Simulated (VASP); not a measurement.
# CF4 in VASP: a series of runs

The runs below take CF4 through single point, with LDA.

Program: VASP 6.6.1. These are calculated values, not measurements. Logs are shortened: lines on timing, memory, paths and dates and some standing lists are left out, and cuts for length are marked.

## 1. The cell of the first run

The cell holds a disordered packing, 40 atoms: a = 9.286 Å, b = 9.286 Å, c = 9.286 Å, α = 90.00°, β = 90.00°, γ = 90.00°.

## 2. Single point, LDA

Input file INCAR:

```
SYSTEM = CF4
ALGO     = Normal         ! electronic algorithm
EDIFF    = 1E-6           ! SCF threshold, eV
ENCUT    = 1010           ! plane-wave cutoff, eV
GGA      = CA             ! functional
GGA_COMPAT= .FALSE.      
ISIF     = 2              ! what is computed and relaxed
ISMEAR   = -1             ! smearing method
LASPH    = .TRUE.         ! aspherical terms in the spheres
LCHARG   = .TRUE.         ! write CHGCAR
LELF     = .TRUE.         ! ELF
LREAL    = Auto         
LVHAR    = .TRUE.       
LWAVE    = .FALSE.        ! write WAVECAR
NBANDS   = 154            ! bands
NELM     = 120            ! most SCF steps
PREC     = Accurate       ! precision mode
SIGMA    = 0.02           ! smearing width, eV
```

Input file KPOINTS:

```
k-points
0
G
  1 1 1
  0 0 0
```

Input file POSCAR:

```
CF4
1.0
    9.2862710000      0.0000000000      0.0000000000
    0.0000000000      9.2862710000      0.0000000000
    0.0000000000      0.0000000000      9.2862710000
C F
8 32
Direct
    0.3449177824      0.9206817247      0.5910876389
    0.5548728871      0.5074695752      0.3550725582
    0.5623032108      0.1920254104      0.9431019190
    0.8732999500      0.9167834968      0.5416167588
    0.9499399705      0.7161647555      0.9388267906
    0.1719204619      0.3049124886      0.7445184402
    1.0104378819      0.4101646398      0.3291956481
    0.4841340512      0.6582513045      0.9228785160
    0.2217897798      0.9740616013      0.5412075525
    0.3458115750      0.7818531249      0.5708750046
    0.4617892370      0.9715094466      0.5279944985
    0.3585831169      0.9460309741      0.7439477052
    0.6790992854      0.5962780970      0.3330508016
    0.4434934109      0.5724579866      0.2962437775
    0.5688612792      0.3775142896      0.2973960161
    0.5290605885      0.5002653918      0.4935027203
    0.6434337314      0.2830630293      1.0065611912
    0.6509178980      0.0982525709      0.8918434536
    0.4580956123      0.1438036861      1.0247924059
    0.4988977815      0.2600182571      0.8353945303
    0.7405017579      0.9448356612      0.5439966161
    0.9507799202      1.0229079035      0.6099434315
    0.9108500064      0.7913510170      0.5867909735
    0.9225339213      0.9094393218      0.3928918292
    1.0196019479      0.8192739583      0.8743660399
    1.0327934647      0.6545792170      1.0392761529
    0.8276303804      0.7637080589      1.0037828963
    0.9317302930      0.6092111678      0.8444616790
    0.0398976080      0.2510049513      0.7215598166
    0.1806968588      0.4374953089      0.6889417722
    0.2037308625      0.2932608794      0.8798364812
    0.2754065652      0.2308353913      0.6724227626
    0.9246122582      0.5197565309      0.3372397812
    0.9349177942      0.3145826780      0.2443499657
    1.1312075644      0.4325632969      0.2573799537
    1.0685236302      0.3625136505      0.4574279600
    0.4684980656      0.5967949891      0.8020549906
    0.5523638067      0.7824561657      0.9098269908
    0.3530803699      0.6840743717      0.9695495641
    0.5619370789      0.5843465046      1.0147022416
```

Potentials or basis: VASP PAW LDA potentials, release 64 (C_h, F_h).

Launch:

```console
$ cat potpaw_LDA.64/C_h/POTCAR potpaw_LDA.64/F_h/POTCAR > POTCAR
$ mpirun -np 1 vasp_gam > vasp.out
```

OUTCAR:

```text
SYSTEM = CF4
   EDIFF = 1E-6
   ENCUT = 1010
   GGA = CA
   ISIF = 2
   ISMEAR = -1
   LASPH = .TRUE.
   LREAL = Auto
   NELM = 120
   PREC = Accurate

 ion  position               nearest neighbor table
   1  0.345  0.921  0.591-  10 1.30  11 1.32   9 1.33  12 1.44
   2  0.555  0.507  0.355-  16 1.31  14 1.32  15 1.33  13 1.43
   3  0.562  0.192  0.943-  17 1.28  18 1.29  19 1.31  20 1.32
   4  0.873  0.917  0.542-  21 1.26  23 1.29  22 1.38  24 1.46
   5  0.950  0.716  0.939-  25 1.30  28 1.34  26 1.34  27 1.36
   6  0.172  0.305  0.745-  31 1.30  30 1.34  29 1.34  32 1.36
   7  0.010  0.410  0.329-  33 1.29  35 1.32  34 1.38  36 1.38
   8  0.484  0.658  0.923-  37 1.27  40 1.31  39 1.31  38 1.32
   9  0.222  0.974  0.541-   1 1.33
  10  0.346  0.782  0.571-   1 1.30
  11  0.462  0.972  0.528-   1 1.32
  12  0.359  0.946  0.744-   1 1.44
  13  0.679  0.596  0.333-   2 1.43
  14  0.443  0.572  0.296-   2 1.32
[... 24 lines left out ...]
  39  0.353  0.684  0.970-   8 1.31
  40  0.562  0.584  0.015-   8 1.31

  LATTYP: Found a simple cubic cell.
 ALAT       =     9.2862710000

  Lattice vectors:

 A1 = (   9.2862710000,   0.0000000000,   0.0000000000)
 A2 = (   0.0000000000,   9.2862710000,   0.0000000000)
 A3 = (   0.0000000000,   0.0000000000,   9.2862710000)

Analysis of symmetry for initial positions (statically):
=====================================================================
 Subroutine PRICEL returns:
 Original cell was already a primitive cell.

 Routine SETGRP: Setting up the symmetry group for a
 simple cubic supercell.

 Subroutine GETGRP returns: Found  1 space group operations
 (whereof  1 operations were pure point group operations)
 out of a pool of 48 trial point group operations.

The static configuration has the point symmetry C_1 .

Analysis of symmetry for dynamics (positions and initial velocities):
=====================================================================
 Subroutine PRICEL returns:
 Original cell was already a primitive cell.

 Routine SETGRP: Setting up the symmetry group for a
 simple cubic supercell.

 Subroutine GETGRP returns: Found  1 space group operations
 (whereof  1 operations were pure point group operations)
 out of a pool of 48 trial point group operations.

[... 147 lines left out ...]
   LNONCOLLINEAR =      F non collinear calculations
   LSORBIT =      F    spin-orbit coupling
   LASPH  =      T    aspherical Exc in radial PAW
   ENCUT  = 1010.0 eV  74.23 Ry    8.62 a.u.  24.06 24.06 24.06*2*pi/ulx,y,z
   NELM   =    120;   NELMIN=  2; NELMDL= -5     # of ELM steps
   EDIFF  = 0.1E-05   stopping-criterion for ELM
   LREAL  =      T    real-space projection
   EDIFFG = 0.1E-04   stopping-criterion for IOM
   NSW    =      0    number of steps for IOM
[... 5 lines left out ...]
   TEBEG  =    0.0;   TEEND  =   0.0 temperature during run
   PSTRESS=    0.0 pullay stress
   NELECT =     256.0000    total number of electrons
   NUPDOWN=      -1.0000    fix difference up-down
   EMIN   =  10.00;   EMAX   =-10.00  energy-range for DOS
   EFERMI =   0.00;   METHOD = LEGACY
   ISMEAR =    -1;   SIGMA  =   0.02  broadening in eV -4-tet -1-fermi 0-gaus
   EFERMI_NEDOS =   21; number of points for ismear=-14 and -15
   IALGO  =     38    algorithm
   IMIX   =      4    mixing-type and parameters
     AMIX     =   0.40;   BMIX     =  1.00
     AMIX_MAG =   1.60;   BMIX_MAG =  1.00
  volume/ion in A,a.u.               =      20.02       135.10
  Fermi-wavevector in a.u.,A,eV,Ry     =   1.119387  2.115334 17.048461  1.253027
  Thomas-Fermi vector in A             =   2.256025
   LORBIT       =      0    0 simple, 1 ext, 2 COOP (PROOUT), +10 PAW based schemes
   GGA     = CA    functional components
   LHFCALC =     F    Hartree Fock is set to
   AEXX    =    0.0000 exact exchange contribution
   IVDW    =     0    specifies the selected vdW correction
   LEPSILON=     F    determine dielectric tensor
   LRPA    =     F    only Hartree local field effects (RPA)
 non-spin polarized calculation
  energy-cutoff  :     1010.00
  volume of cell :      800.80
 maximum number of plane-waves:     29135
   NGX = 49   NGY = 49   NGZ = 49

 number of electron     255.9999991 magnetization

 Free energy of the ion-electron system (eV)
  ---------------------------------------------------
  ext. energy  EPLUGINS =         0.00000000
  ---------------------------------------------------
  free energy    TOTEN  =      -227.91254463 eV

  energy without entropy =     -227.91254463  energy(sigma->0) =     -227.91254463

 E-fermi :  -5.5356     XC(G=0):  -6.5034

 val. band max:       -6.0194553211   @ k =   0.0000   0.0000   0.0000
 cond. band min:       2.2046785101   @ k =   0.0000   0.0000   0.0000
 fundamental gap:      8.2241338312
 Fermi energy:        -5.5355708435

 k-point     1 :       0.0000    0.0000    0.0000
  band No.  band energies     occupation
      1     -31.3498      2.00000
      2     -31.3094      2.00000
      3     -31.1906      2.00000
      4     -30.8064      2.00000
      5     -30.7995      2.00000
      6     -30.7826      2.00000
[... 132 lines left out ...]
    139       4.9427      0.00000
    140       5.1837      0.00000
 [bands above 140 left out]

------------------------ aborting loop because EDIFF is reached ----------------------------------------

  FORCE on cell =-STRESS in cart. coord.  units (eV):
  Direction    XX          YY          ZZ          XY          YZ          ZX
  --------------------------------------------------------------------------------------
  -------------------------------------------------------------------------------------
  Total       -9.7720747      2.6117954     -4.3307896     -0.8224909     -1.3619722     -0.1053299
  in kB      -19.5511947      5.2254738     -8.6647015     -1.6455747     -2.7249263     -0.2107357
  external PRESSURE =      -7.6634741 kB  Pullay stress =       0.0000000 kB

 VOLUME and BASIS-vectors are now :
 -----------------------------------------------------------------------------
  energy-cutoff  :     1010.00
  volume of cell :      800.80
      direct lattice vectors                 reciprocal lattice vectors
     9.286271000  0.000000000  0.000000000     0.107685852  0.000000000  0.000000000
     0.000000000  9.286271000  0.000000000     0.000000000  0.107685852  0.000000000
     0.000000000  0.000000000  9.286271000     0.000000000  0.000000000  0.107685852

 POSITION                                       TOTAL-FORCE (eV/Angst)
 -----------------------------------------------------------------------------------
      3.20300      8.54970      5.48900         0.317002      0.079226      2.098042
      5.15270      4.71250      3.29730         0.800041      1.495742     -0.425285
      5.22170      1.78320      8.75790        -0.749104      0.957157     -1.272897
      8.10970      8.51350      5.02960         4.077739      1.088562     -3.070620
      8.82140      6.65050      8.71820         0.271571     -1.515733      1.050722
      1.59650      2.83150      6.91380         0.685620     -0.605434     -1.902585
[... 32 lines left out ...]
      3.27880      6.35250      9.00350        -0.575099      0.025226      1.088294
      5.21830      5.42640      0.13653        -0.191937     -1.038926      0.344226
 -----------------------------------------------------------------------------------
    total drift:                               -0.002276      0.012661     -0.000264

  FREE ENERGIE OF THE ION-ELECTRON SYSTEM (eV)
  ---------------------------------------------------
  free  energy   TOTEN  =      -227.9125446270 eV

  energy  without entropy=     -227.9125446270  energy(sigma->0) =     -227.91254463
```

OSZICAR:

```text
N       E                     dE             d eps       ncg     rms          rms(c)
DAV:   1     0.456547587218E+04    0.45655E+04   -0.20586E+05   308   0.266E+03
DAV:   2     0.656792202147E+03   -0.39087E+04   -0.37273E+04   440   0.504E+02
DAV:   3    -0.205392924928E+03   -0.86219E+03   -0.85618E+03   344   0.247E+02
[... 12 lines left out ...]
DAV:  16    -0.227912529203E+03   -0.16367E-04   -0.37935E-05   392   0.291E-02    0.763E-03
DAV:  17    -0.227912540423E+03   -0.11219E-04   -0.75753E-06   352   0.122E-02    0.649E-03
DAV:  18    -0.227912543243E+03   -0.28200E-05   -0.31244E-06   272   0.931E-03    0.320E-03
DAV:  19    -0.227912544271E+03   -0.10281E-05   -0.20881E-06   240   0.655E-03    0.202E-03
DAV:  20    -0.227912544627E+03   -0.35621E-06   -0.56709E-07   224   0.425E-03
   1 F= -.22791254E+03 E0= -.22791254E+03  d E =-.313593E-10
```

stdout:

```text
POSCAR found type information on POSCAR C F
 POSCAR found :  2 types and      40 ions
 scaLAPACK will be used
 LDA part: xc-table for (Slater(with rela. corr.)+CA(PZ))
 , standard interpolation
 POSCAR, INCAR and KPOINTS ok, starting setup
 FFT: planning ... GRIDC
 FFT: planning ... GRID_SOFT
 FFT: planning ... GRID
 WAVECAR not read
 entering main loop
```

It took 7.5 min on 1 thread of Intel Xeon Platinum 8488C (Sapphire Rapids), shared host; peak memory 1 GiB.

Results:

```
Free energy            : -227.9125 eV
Pressure               : -0.8 GPa
Largest force          : 5.219 eV/Å
Band gap on the k mesh : 8.22 eV
```

Forces in eV/Å, atoms in the order of the input:
```
C    0.317  0.079  2.098
C    0.800  1.496 -0.425
C   -0.749  0.957 -1.273
C    4.078  1.089 -3.071
C    0.272 -1.516  1.051
C    0.686 -0.605 -1.903
C    1.349 -1.770 -1.303
C    0.017  1.773  1.323
F    1.301  0.047  0.554
F   -0.295 -0.639  0.218
F   -0.785  0.679  0.204
F   -0.534 -0.247 -3.073
F   -2.509 -2.071  0.277
F    0.226  0.112 -0.452
F    0.561  0.929  0.389
F    0.600 -0.333  0.218
F    0.891  1.980  2.227
F    0.112 -2.388 -0.571
F    0.272 -0.815  0.600
F   -0.425  0.252 -0.944
F   -1.456  0.102  0.269
F   -1.235 -1.493 -0.894
F   -0.381 -0.759  1.369
F   -1.062  0.958  2.303
F   -0.242  0.675  0.087
F   -0.089  0.770  0.396
F    1.357 -0.599 -1.344
F   -1.215  0.625 -0.166
F    1.085  0.438  0.098
F   -0.426 -0.254  1.232
F   -0.226  0.731  0.704
F   -1.091 -0.110  0.102
F    0.737  0.463  1.051
F    0.766 -0.034  1.917
F   -0.053  1.072 -0.777
F   -2.592  0.192 -1.139
F    0.545 -1.492 -2.270
F    0.158  0.721 -0.518
F   -0.575  0.025  1.088
F   -0.192 -1.039  0.344
```

Levels at points of the mesh, in eV from the valence-band top:
| k point | band 126 | band 127 | band 128 | band 129 | band 130 | band 131 |
| --- | --- | --- | --- | --- | --- | --- |
| (0.00, 0.00, 0.00) | -0.17 | -0.15 | 0.00 | 8.22 | 9.77 | 9.89 |

Caveat: the k points lie up to 0.68 Å⁻¹ apart; the atoms stand as in a frame of molecular dynamics.

## 3. Single point, LDA

Input file INCAR:

```
  PREC = Accurate
  ENCUT = 1010
  EDIFF = 1E-6
  ISMEAR = -1
  SIGMA = 0.02
  LREAL = Auto
  LASPH = True
  NELM = 120
  ALGO = Normal
  ISIF = 2
  LWAVE = False
  LCHARG = False
  NBANDS = 154
  GGA_COMPAT = False
```

Input file KPOINTS:

```
regular mesh
0
Gamma
  1 1 1
```

Input file POSCAR:

```
CF4
1.0
    9.2862710000      0.0000000000      0.0000000000
    0.0000000000      9.2862710000      0.0000000000
    0.0000000000      0.0000000000      9.2862710000
C F
8 32
Direct
    0.2847106228      0.8785011766      0.5812020778
    0.5748809183      0.4808711699      0.3859137861
    0.6346788716      0.1622825782      0.9845502032
    0.7852883036      0.9373299573      0.4243360979
    0.9449433470      0.7279778934      0.8900450999
    0.1584597305      0.3387473831      0.7897680350
    1.0935821279      0.4440856830      0.3031895149
    0.4919843498      0.6663815863      0.9999385114
    0.1595042833      0.9542366360      0.5566712408
    0.2611812643      0.7528317879      0.5250439062
    0.3934733328      0.9389560137      0.5027098606
    0.3223145222      0.8601838133      0.7116527183
    0.6863788489      0.4609169816      0.3069046768
    0.5055958414      0.6024377277      0.3562463340
    0.4828848953      0.3623844275      0.3817786494
    0.6164045826      0.5065219398      0.5185504494
    0.6992365396      0.2806831720      0.9506506971
    0.6843543549      0.0540582975      0.8963339536
    0.6453290024      0.1362226022      1.1239172322
    0.4998023426      0.1754094835      0.9405066899
    0.6772040144      0.9361023386      0.3324046864
    0.7752196764      1.0472126002      0.5186581352
    0.7888634738      0.8233767892      0.5085895081
    0.8980246215      0.9434895880      0.3446054934
    1.0482679215      0.7937739487      0.8103360326
    1.0210664754      0.6579605527      0.9860039622
    0.8630913313      0.8274688516      0.9561426756
    0.8734830159      0.6377371498      0.8143527149
    0.0469294941      0.2476020784      0.7570746105
    0.1110241129      0.4634260620      0.8176802077
    0.2198837402      0.2898257008      0.9122929968
    0.2485066395      0.3321031661      0.6863680804
    1.1067628761      0.5606556173      0.2106873685
    0.9794243567      0.3660780522      0.2877796696
    1.1993404026      0.3699655115      0.2617735364
    1.0907499900      0.4802035176      0.4414043053
    0.4646967550      0.5785099315      0.8894312906
    0.5513515597      0.7871728060      0.9597286144
    0.3775573640      0.6846343382      1.0703650583
    0.5826666054      0.5918522085      1.0816182298
```

Potentials or basis: VASP PAW LDA potentials, release 64 (C_h, F_h).

Launch:

```console
$ cat potpaw_LDA.64/C_h/POTCAR potpaw_LDA.64/F_h/POTCAR > POTCAR
$ mpirun -np 1 vasp_gam > vasp.out
```

It took 8.5 min on 1 thread of AMD EPYC 7R43 (Zen 3), shared host; peak memory 0.99 GiB.

The run converged. Its results:

* Free energy: -228.2051 eV
* Pressure: 0.7 GPa
* Largest force: 3.911 eV/Å
* Band gap on the k mesh: 8.40 eV

Forces in eV/Å, atoms in the order of the input:
```
C   -0.548  0.653 -3.269
C   -1.813  0.125  1.633
C   -0.760 -1.182 -2.093
C   -0.764  0.494  1.199
C    2.189  1.539  0.849
C   -1.005 -3.371  1.710
C   -0.464  1.839 -0.621
C    1.617 -2.110 -0.739
F    1.753 -0.185  1.147
F   -0.242 -1.486 -0.596
F   -0.980  0.093  1.071
F    0.030  0.894  1.658
F    0.428 -0.446 -1.049
F   -0.605 -0.488 -1.429
F    1.471  1.958 -0.174
F    0.516 -1.146  1.168
F    1.098  0.859  0.229
F    0.437  0.596  1.733
F    0.018 -0.293 -0.843
F   -0.814  0.076  0.963
F   -0.935 -0.089  0.596
F    0.034  0.128 -1.155
F   -0.224 -0.931 -0.367
F    1.883  0.350 -0.236
F   -1.166  0.251 -0.349
F   -0.295 -0.445  1.076
F    0.316 -0.883 -0.868
F   -1.194 -0.263 -0.819
F    0.684  0.835  0.296
F   -0.738  2.138 -0.317
F   -0.011 -0.125 -0.513
F    1.169  0.414 -1.272
F   -1.529 -0.360  1.758
F   -1.887 -0.120 -1.075
F    2.975 -2.195  0.442
F    1.014  0.772 -0.312
F   -0.092  0.589 -0.750
F    0.012  0.336 -0.346
F   -2.458  1.019  1.265
F    0.880  0.160  0.401
```

Stress tensor (GPa, compression positive):
```
 1.58 -0.91  0.19
-0.91  0.47 -0.11
 0.19 -0.11  0.14
```

Levels at points of the mesh, in eV from the valence-band top:
```
           k point  band 126  band 127  band 128  band 129  band 130  band 131
(0.00, 0.00, 0.00)     -0.12     -0.03      0.00      8.40     10.17     10.24
```

Caveat: the k points lie up to 0.68 Å⁻¹ apart; the atoms stand as in a frame of molecular dynamics.
